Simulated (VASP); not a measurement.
# Ba in VASP: further runs

Ba is run at these levels: r2SCAN; tasks: single point.

All numbers are computed with VASP 6.6.1; they aren't measurements. Logs are shortened: lines on timing, memory, paths and dates and some standing lists are left out, and cuts for length are marked.

## Step 1: The cell of the first run

It takes space group Fm-3m (No. 225, cubic). Conventional cell: a = 6.465 Å, b = 6.465 Å, c = 6.465 Å, α = 90.00°, β = 90.00°, γ = 90.00°.

This isn't the form of Ba at room conditions, which is bcc.

## Step 2: Single point, r2SCAN

POSCAR

```
Ba
1.0
    0.0000000000      3.2326700000      3.2326700000
    3.2326700000      0.0000000000      3.2326700000
    3.2326700000      3.2326700000      0.0000000000
Ba
1
Direct
    0.0000000000      0.0000000000      0.0000000000
```

INCAR.step1

```
PREC = Accurate ; ENCUT = 520
ISMEAR = -1 ; SIGMA = 0.05
LREAL = F ; LASPH = T
NELM = 60 ; NBANDS = 11
GGA = PE ; ALGO = Normal
EDIFF = 1E-4 ; LWAVE = T
LCHARG = F
```

INCAR.step2

```
PREC = Accurate ; ENCUT = 520
EDIFF = 1E-6 ; ISMEAR = -1
SIGMA = 0.05 ; LREAL = F
LASPH = T ; NELM = 60
ALGO = Normal ; ISIF = 2
LWAVE = F ; LCHARG = F
METAGGA = R2SCAN ; LMIXTAU = T
NBANDS = 11 ; ISTART = 1
```

KPOINTS

```
regular mesh
0
Gamma
  9 9 9
```

Potentials or basis: VASP PAW PBE potentials, release 64 (Ba_sv).

The run is started by

```console
> cat potpaw_PBE.64/Ba_sv/POTCAR > POTCAR
> cp INCAR.step1 INCAR
> mpirun -np 1 vasp_std > vasp.out
> cp INCAR.step2 INCAR
> mpirun -np 1 vasp_std > vasp.out
```

OUTCAR:

```text
PREC = Accurate
   ENCUT = 520
   EDIFF = 1E-6
   ISMEAR = -1
   LREAL = F
   LASPH = T
   NELM = 60
   ISIF = 2
   METAGGA = R2SCAN
   ISTART = 1

 ion  position               nearest neighbor table
   1  0.000  0.000  0.000-

  LATTYP: Found a face centered cubic cell.
 ALAT       =     6.4653400000

  Lattice vectors:

 A1 = (   0.0000000000,   3.2326700000,   3.2326700000)
 A2 = (   3.2326700000,   0.0000000000,   3.2326700000)
 A3 = (   3.2326700000,   3.2326700000,   0.0000000000)

Analysis of symmetry for initial positions (statically):
=====================================================================
 Subroutine PRICEL returns:
 Original cell was already a primitive cell.

 Routine SETGRP: Setting up the symmetry group for a
 face centered cubic supercell.

 Subroutine GETGRP returns: Found 48 space group operations
 (whereof 48 operations were pure point group operations)
 out of a pool of 48 trial point group operations.

The static configuration has the point symmetry O_h .

Analysis of symmetry for dynamics (positions and initial velocities):
=====================================================================
 Subroutine PRICEL returns:
 Original cell was already a primitive cell.

 Routine SETGRP: Setting up the symmetry group for a
 face centered cubic supercell.

 Subroutine GETGRP returns: Found 48 space group operations
 (whereof 48 operations were pure point group operations)
 out of a pool of 48 trial point group operations.

The dynamic configuration has the point symmetry O_h .

 Subroutine INISYM returns: Found 48 space group operations
 (whereof 48 operations are pure point group operations),
 and found     1 'primitive' translations

----------------------------------------------------------------------------------------

                                     Primitive cell

  volume of cell :      67.5638

  direct lattice vectors                    reciprocal lattice vectors
     0.000000000  3.232670000  3.232670000    -0.154670907  0.154670907  0.154670907
     3.232670000  0.000000000  3.232670000     0.154670907 -0.154670907  0.154670907
     3.232670000  3.232670000  0.000000000     0.154670907  0.154670907 -0.154670907

  length of vectors
     4.571685757  4.571685757  4.571685757     0.267897869  0.267897869  0.267897869

  position of ions in fractional coordinates (direct lattice)
     0.000000000  0.000000000  0.000000000

  ion indices of the primitive-cell ions
   primitive index   ion index
                 1           1

----------------------------------------------------------------------------------------

 KPOINTS: regular mesh

Automatic generation of k-mesh.
 Grid dimensions read from file:
 generate k-points for:    9    9    9

 Generating k-lattice:

  Cartesian coordinates                     Fractional coordinates (reciprocal lattice)
    -0.017185656  0.017185656  0.017185656     0.111111111  0.000000000  0.000000000
     0.017185656 -0.017185656  0.017185656     0.000000000  0.111111111  0.000000000
     0.017185656  0.017185656 -0.017185656     0.000000000  0.000000000  0.111111111

  Length of vectors
     0.029766430  0.029766430  0.029766430

  Shift w.r.t. Gamma in fractional coordinates (k-lattice)
     0.000000000  0.000000000  0.000000000

 Subroutine IBZKPT returns following result:
 ===========================================

 Found     35 irreducible k-points:

 Following reciprocal coordinates:
            Coordinates               Weight
  0.000000  0.000000  0.000000      1.000000
  0.111111  0.000000  0.000000      8.000000
  0.222222  0.000000  0.000000      8.000000
  0.333333  0.000000  0.000000      8.000000
  0.444444  0.000000  0.000000      8.000000
  0.111111  0.111111  0.000000      6.000000
[... 16 lines left out ...]
 -0.333333  0.333333  0.000000     12.000000
  0.444444  0.444444  0.000000      6.000000
 [... further k-points ...]
   k-points           NKPTS =     35   k-points in BZ     NKDIM =     35   number of bands    NBANDS=     11
   number of dos      NEDOS =    301   number of ions     NIONS =      1
   total plane-waves  NPLWV =  46656
   dimension x,y,z NGX =    36 NGY =   36 NGZ =   36
   dimension x,y,z NGXF=    72 NGYF=   72 NGZF=   72
   ions per type =               1
   NGX,Y,Z   is equivalent  to a cutoff of  13.09, 13.09, 13.09 a.u.
   NGXF,Y,Z  is equivalent  to a cutoff of  26.18, 26.18, 26.18 a.u.
 SYSTEM =  unknown system
   PREC   = accura    normal or accurate (medium, high low for compatibility)
   ISTART =      1    job   : 0-new  1-cont  2-samecut
   ICHARG =      0    charge: 1-file 2-atom 10-const
   ISPIN  =      1    spin polarized calculation?
   LNONCOLLINEAR =      F non collinear calculations
   LSORBIT =      F    spin-orbit coupling
   LASPH  =      T    aspherical Exc in radial PAW
   ENCUT  =  520.0 eV  38.22 Ry    6.18 a.u.   8.50  8.50  8.50*2*pi/ulx,y,z
   NELM   =     60;   NELMIN=  2; NELMDL=  0     # of ELM steps
   EDIFF  = 0.1E-05   stopping-criterion for ELM
   LREAL  =      F    real-space projection
   EDIFFG = 0.1E-04   stopping-criterion for IOM
   NSW    =      0    number of steps for IOM
   IBRION =     -1    ionic relax: 0-MD 1-quasi-New 2-CG
   NFREE  =      0    steps in history (QN), initial steepest desc. (CG)
   ISIF   =      2    stress and relaxation
   ISYM   =      2    0-nonsym 1-usesym 2-fastsym
   POTIM  = 0.5000    time-step for ionic-motion
   TEBEG  =    0.0;   TEEND  =   0.0 temperature during run
   PSTRESS=    0.0 pullay stress
   NELECT =      10.0000    total number of electrons
   NUPDOWN=      -1.0000    fix difference up-down
   EMIN   =  10.00;   EMAX   =-10.00  energy-range for DOS
   EFERMI =   0.00;   METHOD = LEGACY
   ISMEAR =    -1;   SIGMA  =   0.05  broadening in eV -4-tet -1-fermi 0-gaus
   EFERMI_NEDOS =   21; number of points for ismear=-14 and -15
   IALGO  =     38    algorithm
   IMIX   =      4    mixing-type and parameters
     AMIX     =   0.40;   BMIX     =  1.00
     AMIX_MAG =   1.60;   BMIX_MAG =  1.00
  volume/ion in A,a.u.               =      67.56       455.94
  Fermi-wavevector in a.u.,A,eV,Ry     =   0.865971  1.636448 10.203093  0.749906
  Thomas-Fermi vector in A             =   1.984292
   LORBIT       =      0    0 simple, 1 ext, 2 COOP (PROOUT), +10 PAW based schemes
   METAGGA = R2SCAN    functional components
   LHFCALC =     F    Hartree Fock is set to
   AEXX    =    0.0000 exact exchange contribution
   IVDW    =     0    specifies the selected vdW correction
   LEPSILON=     F    determine dielectric tensor
   LRPA    =     F    only Hartree local field effects (RPA)
 non-spin polarized calculation
  energy-cutoff  :      520.00
  volume of cell :       67.56
 maximum number of plane-waves:      1853
 NGX is ok and might be reduce to    36

 number of electron      10.0000000 magnetization

 Free energy of the ion-electron system (eV)
  ---------------------------------------------------
  ext. energy  EPLUGINS =         0.00000000
  ---------------------------------------------------
  free energy    TOTEN  =       -26.40371735 eV

  energy without entropy =      -26.38748753  energy(sigma->0) =      -26.39560244

 E-fermi :   1.6186     XC(G=0):  -7.5982

 val. band max:        1.5719056217   @ k =  -0.4444   0.4444   0.0000
 cond. band min:       1.6354260277   @ k =  -0.3333   0.3333   0.0000
 fundamental gap:      0.0635204060
 Fermi energy:         1.6185780233

 k-point     1 :       0.0000    0.0000    0.0000
  band No.  band energies     occupation
      1     -28.5295      2.00000
      2     -13.0965      2.00000
      3     -13.0965      2.00000
      4     -13.0965      2.00000
      5      -1.3568      2.00000
      6       3.5043      0.00000
      7       3.5043      0.00000
      8       3.5043      0.00000
      9       5.0078      0.00000
     10       5.0078      0.00000
     11       7.6156      0.00000

 k-point     2 :       0.1111    0.0000    0.0000
  band No.  band energies     occupation
      1     -28.5257      2.00000
      2     -13.1437      2.00000
      3     -13.1023      2.00000
      4     -13.1023      2.00000
      5      -1.1466      2.00000
      6       3.2249      0.00000
      7       3.5979      0.00000
      8       3.5979      0.00000
      9       4.8759      0.00000
     10       4.8759      0.00000
     11       8.1188      0.00000

 k-point     3 :       0.2222    0.0000    0.0000
  band No.  band energies     occupation
      1     -28.5162      2.00000
      2     -13.2599      2.00000
      3     -13.1169      2.00000
      4     -13.1169      2.00000
      5      -0.5810      2.00000
      6       2.7175      0.00000
      7       3.6778      0.00000
      8       3.6778      0.00000
      9       4.8564      0.00000
     10       4.8564      0.00000
     11       7.9778      0.00000

 k-point     4 :       0.3333    0.0000    0.0000
  band No.  band energies     occupation
      1     -28.5054      2.00000
      2     -13.3872      2.00000
      3     -13.1334      2.00000
      4     -13.1334      2.00000
      5       0.1224      2.00000
      6       2.3715      0.00000
      7       3.5004      0.00000
      8       3.5004      0.00000
      9       5.3729      0.00000
     10       5.3729      0.00000
     11       7.3949      0.00000

 k-point     5 :       0.4444    0.0000    0.0000
  band No.  band energies     occupation
      1     -28.4983      2.00000
      2     -13.4677      2.00000
      3     -13.1440      2.00000
      4     -13.1440      2.00000
      5       0.5825      2.00000
      6       2.3260      0.00000
      7       3.3355      0.00000
      8       3.3355      0.00000
      9       6.0027      0.00000
     10       6.0027      0.00000
     11       7.3180      0.00000
[... 211 lines left out ...]
 k-point    21 :       0.4444    0.3333    0.0000
  band No.  band energies     occupation
      1     -28.4915      2.00000
      2     -13.4109      2.00000
      3     -13.2305      2.00000
      4     -13.2107      2.00000
      5       0.7982      2.00000
      6       1.7142      0.25735
      7       2.8974      0.00000
      8       5.0262      0.00000
      9       5.6725      0.00000
     10       6.2069      0.00000
     11       7.8427      0.00000

 k-point    22 :      -0.4444    0.3333    0.0000
  band No.  band energies     occupation
      1     -28.4883      2.00000
      2     -13.4067      2.00000
      3     -13.2880      2.00000
      4     -13.2053      2.00000
      5       1.1814      1.99968
      6       1.7328      0.18487
      7       2.7826      0.00000
      8       4.7215      0.00000
      9       6.0870      0.00000
     10       6.1141      0.00000
     11       7.2407      0.00000

 k-point    23 :      -0.3333    0.3333    0.0000
  band No.  band energies     occupation
      1     -28.4894      2.00000
      2     -13.3533      2.00000
      3     -13.3497      2.00000
      4     -13.1843      2.00000
      5       1.6354      0.83310
      6       1.6558      0.64423
      7       2.5243      0.00000
      8       4.3398      0.00000
      9       5.5463      0.00000
     10       5.9100      0.00000
     11       8.3820      0.00000

 k-point    24 :       0.4444    0.4444    0.0000
  band No.  band energies     occupation
      1     -28.4881      2.00000
      2     -13.4429      2.00000
      3     -13.2275      2.00000
      4     -13.2275      2.00000
      5       0.7416      2.00000
      6       1.5353      1.68211
      7       3.2722      0.00000
      8       6.0461      0.00000
      9       6.0461      0.00000
     10       6.0850      0.00000
     11       7.6941      0.00000

 [... further k-points ...]
[... 5 lines left out ...]
  --------------------------------------------------------------------------------------
  -------------------------------------------------------------------------------------
  Total       -0.0211798     -0.0211798     -0.0211798     -0.0000000      0.0000000     -0.0000000
  in kB       -0.5022474     -0.5022474     -0.5022474     -0.0000000      0.0000000     -0.0000000
  external PRESSURE =      -0.5022474 kB  Pullay stress =       0.0000000 kB

 VOLUME and BASIS-vectors are now :
 -----------------------------------------------------------------------------
  energy-cutoff  :      520.00
  volume of cell :       67.56
      direct lattice vectors                 reciprocal lattice vectors
     0.000000000  3.232670000  3.232670000    -0.154670907  0.154670907  0.154670907
     3.232670000  0.000000000  3.232670000     0.154670907 -0.154670907  0.154670907
     3.232670000  3.232670000  0.000000000     0.154670907  0.154670907 -0.154670907

 POSITION                                       TOTAL-FORCE (eV/Angst)
 -----------------------------------------------------------------------------------
      0.00000      0.00000      0.00000         0.000000      0.000000      0.000000
 -----------------------------------------------------------------------------------
    total drift:                               -0.000000      0.000000      0.000000

  FREE ENERGIE OF THE ION-ELECTRON SYSTEM (eV)
  ---------------------------------------------------
  free  energy   TOTEN  =       -26.4037173477 eV

  energy  without entropy=      -26.3874875261  energy(sigma->0) =      -26.39560244
```

Run time: 73 s. Hardware: 1 thread of Intel Xeon Platinum 8488C (Sapphire Rapids), shared host; peak memory 0.21 GiB.

Results:

```yaml
Free_energy: -26.4037 eV
Pressure: -0.1 GPa
Band_gap_on_the_k_mesh: zero (bands 5 and 6 overlap by 0.10 eV)
```

Levels at points of the mesh, in eV from the Fermi level:
| k point | band 3 | band 4 | band 5 | band 6 | band 7 | band 8 |
| --- | --- | --- | --- | --- | --- | --- |
| (0.00, 0.00, 0.00) | -14.72 | -14.72 | -2.98 | 1.89 | 1.89 | 1.89 |

Caveat: the PAW data sets were made with another functional, which shifts forces and pressure a little; spin-orbit coupling is left out, which moves the levels of the heavy elements.

## Step 3: Single point, r2SCAN

This run uses another cell than the first one, of 66.89 Å³/atom.

POSCAR

```
Ba
1.0
    0.0000000000      3.2326700000      3.2003433000
    3.2326700000      0.0000000000      3.2003433000
    3.2326700000      3.2326700000      0.0000000000
Ba
1
Direct
    0.0000000000      0.0000000000      0.0000000000
```

INCAR.step1

```
ALGO = Normal
EDIFF = 1E-4
ENCUT = 520
GGA = PE
ISMEAR = -1
LASPH = True
LCHARG = False
LREAL = False
LWAVE = True
NBANDS = 11
NELM = 60
PREC = Accurate
SIGMA = 0.05
```

INCAR.step2

```
ALGO = Normal
EDIFF = 1E-7
ENCUT = 520
ISIF = 2
ISMEAR = -1
ISTART = 1
LASPH = True
LCHARG = False
LMIXTAU = True
LREAL = False
LWAVE = False
METAGGA = R2SCAN
NBANDS = 11
NELM = 60
PREC = Accurate
SIGMA = 0.05
```

KPOINTS

```
k-points
0
Gamma
  9 9 9
```

Potentials or basis: VASP PAW PBE potentials, release 64 (Ba_sv).

The run is started by

```console
> cat potpaw_PBE.64/Ba_sv/POTCAR > POTCAR
> cp INCAR.step1 INCAR
> mpirun -np 1 vasp_std > vasp.out
> cp INCAR.step2 INCAR
> mpirun -np 1 vasp_std > vasp.out
```

OUTCAR:

```text
EDIFF = 1E-7
   ENCUT = 520
   ISIF = 2
   ISMEAR = -1
   ISTART = 1
   LASPH = True
   LREAL = False
   METAGGA = R2SCAN
   NELM = 60
   PREC = Accurate

 ion  position               nearest neighbor table
   1  0.000  0.000  0.000-

  LATTYP: Found a body centered tetragonal cell.
 ALAT       =     4.5716857567
 C/A-ratio  =     1.4000714267

  Lattice vectors:

 A1 = (   0.0000000000,  -3.2326700000,  -3.2003433000)
 A2 = (   0.0000000000,   3.2326700000,  -3.2003433000)
 A3 = (   3.2326700000,   0.0000000000,   3.2003433000)

Analysis of symmetry for initial positions (statically):
=====================================================================
 Subroutine PRICEL returns:
 Original cell was already a primitive cell.

 Routine SETGRP: Setting up the symmetry group for a
 body centered tetragonal supercell.

 Subroutine GETGRP returns: Found 16 space group operations
 (whereof 16 operations were pure point group operations)
 out of a pool of 16 trial point group operations.

The static configuration has the point symmetry D_4h.

[... 166 lines left out ...]
  band No.  band energies     occupation
      1     -28.4786      2.00000
      2     -13.0424      2.00000
      3     -13.0413      2.00000
      4     -13.0413      2.00000
      5      -1.3286      2.00000
      6       3.5324      0.00000
      7       3.5324      0.00000
      8       3.5770      0.00000
      9       5.0255      0.00000
     10       5.1085      0.00000
     11       7.6710      0.00000
[... 309 lines left out ...]
 k-point    24 :       0.4444    0.4444    0.0000
  band No.  band energies     occupation
      1     -28.4345      2.00000
      2     -13.4004      2.00000
      3     -13.1803      2.00000
      4     -13.1803      2.00000
      5       0.7669      2.00000
      6       1.5391      1.80535
      7       3.3990      0.00000
      8       6.1040      0.00000
      9       6.1040      0.00000
     10       6.1521      0.00000
     11       7.7589      0.00000

 [... further k-points ...]

------------------------ aborting loop because EDIFF is reached ----------------------------------------

  FORCE on cell =-STRESS in cart. coord.  units (eV):
  Direction    XX          YY          ZZ          XY          YZ          ZX
  --------------------------------------------------------------------------------------
  -------------------------------------------------------------------------------------
  Total        0.0157822      0.0157822     -0.0027710      0.0000000     -0.0000000     -0.0000000
  in kB        0.3780317      0.3780317     -0.0663739      0.0000000     -0.0000000     -0.0000000
  external PRESSURE =       0.2298965 kB  Pullay stress =       0.0000000 kB

 VOLUME and BASIS-vectors are now :
 -----------------------------------------------------------------------------
  energy-cutoff  :      520.00
  volume of cell :       66.89
      direct lattice vectors                 reciprocal lattice vectors
     0.000000000  3.232670000  3.200343300    -0.154670907  0.154670907  0.156233239
     3.232670000  0.000000000  3.200343300     0.154670907 -0.154670907  0.156233239
     3.232670000  3.232670000  0.000000000     0.154670907  0.154670907 -0.156233239

 POSITION                                       TOTAL-FORCE (eV/Angst)
 -----------------------------------------------------------------------------------
      0.00000      0.00000      0.00000         0.000000     -0.000000     -0.000000
 -----------------------------------------------------------------------------------
    total drift:                               -0.000000      0.000000      0.000000

  FREE ENERGIE OF THE ION-ELECTRON SYSTEM (eV)
  ---------------------------------------------------
  free  energy   TOTEN  =       -26.4038352355 eV

  energy  without entropy=      -26.3878448317  energy(sigma->0) =      -26.39584003
```

It took 2.8 min on 1 thread of Intel Xeon Platinum 8488C (Sapphire Rapids), shared host; peak memory 0.24 GiB.

What came out:

```
Free energy            : -26.4038 eV
Pressure               : 0.0 GPa
Band gap on the k mesh : zero (bands 5 and 6 overlap by 0.15 eV)
```

Levels at points of the mesh, in eV from the Fermi level:
```
           k point  band 3  band 4  band 5  band 6  band 7  band 8
(0.00, 0.00, 0.00)  -14.69  -14.69   -2.98    1.88    1.88    1.93
```

Caveat: the PAW data sets were made with another functional, which shifts forces and pressure a little; spin-orbit coupling is left out, which moves the levels of the heavy elements.

The gap in the log of VASP goes by the Fermi energy; the results here count the filled bands.